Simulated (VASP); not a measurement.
Set up this calculation in VASP 6.6.1, as the native input.

```
Task                            : G0W0 quasiparticle levels
Functional                      : PBE
Potentials or basis             : VASP PAW PBE potentials, release 64 (Ga_d_GW, N_GW)
Cutoff                          : 500 eV
k mesh                          : 6 × 6 × 4
Occupations                     : gaussian, width 0.01 eV
Spin                            : no spin polarisation
Dipole correction               : no
GW scheme                       : G0W0
GW iterations                   : 1
Cutoff of the response function : 60
Frequency points                : 48
Empty bands                     : 119
Further INCAR settings          : ALGO = EVGW0; EDIFF = 1e-08; NBANDS = 137
```

The system is GaN.

```
Ga N
1.0
     3.18315    0.00000    0.00000
    -1.59157    2.75669    0.00000
     0.00000    0.00000    5.18363
Ga N
2 2
Cartesian
  0.0000 1.8378 -0.0046
  1.5916 0.9189 2.5872
  0.0000 1.8378 1.9485
  1.5916 0.9189 4.5403
```

One way to write it, as run:

POSCAR

```
GaN
1.0
    3.1831493761      0.0000000000      0.0000000000
   -1.5915746880      2.7566882238      0.0000000000
    0.0000000000      0.0000000000      5.1836252293
Ga N
2 2
Direct
    0.3333333333      0.6666666667     -0.0008868111
    0.6666666667      0.3333333333      0.4991131889
    0.3333333333      0.6666666667      0.3758868111
    0.6666666667      0.3333333333      0.8758868111
```

INCAR.step1

```
PREC = Accurate ; ENCUT = 500
EDIFF = 1E-8 ; ISMEAR = 0
SIGMA = 0.01 ; LREAL = F
LASPH = T ; NELM = 80
ALGO = Normal ; LWAVE = T
LCHARG = F ; GGA = PE
```

INCAR.step2

```
PREC = Accurate ; ENCUT = 500
EDIFF = 1E-8 ; ISMEAR = 0
SIGMA = 0.01 ; LREAL = F
LASPH = T ; NELM = 1
ALGO = Exact ; LWAVE = T
LCHARG = F ; GGA = PE
NBANDS = 137 ; LOPTICS = T
ISTART = 1
```

INCAR.step3

```
PREC = Accurate ; ENCUT = 500
EDIFF = 1E-8 ; ISMEAR = 0
SIGMA = 0.01 ; LREAL = F
LASPH = T ; ALGO = EVGW0
LWAVE = F ; LCHARG = F
GGA = PE ; NELMGW = 1
NBANDS = 137 ; ENCUTGW = 60
NOMEGA = 48 ; PRECFOCK = Fast
ISTART = 1 ; NBANDSGW = 26
```

KPOINTS

```
regular mesh
0
Gamma
  6 6 4
```

Potentials or basis: VASP PAW PBE potentials, release 64 (Ga_d_GW, N_GW).

The run is started by

```sh
$ cat potpaw_PBE.64/Ga_d_GW/POTCAR potpaw_PBE.64/N_GW/POTCAR > POTCAR
$ cp INCAR.step1 INCAR
$ mpirun -np 1 vasp_std > vasp.out
$ cp INCAR.step2 INCAR
$ mpirun -np 1 vasp_std > vasp.out
$ cp INCAR.step3 INCAR
$ mpirun -np 1 vasp_std > vasp.out
```

Results of the run:

```json
{
  "Band gap on the k mesh, mean-field level": "1.94 eV, direct",
  "Quasiparticle gap": "2.88 eV",
  "Least direct quasiparticle gap": "2.88 eV"
}
```

Caveat: bands, screening cutoff and mesh are small and nothing is extrapolated, so the quasiparticle values aren't converged.

It took 31 min on 1 thread of AMD EPYC 9R45 (Zen 5), on a shared host, peak memory 0.73 GiB.
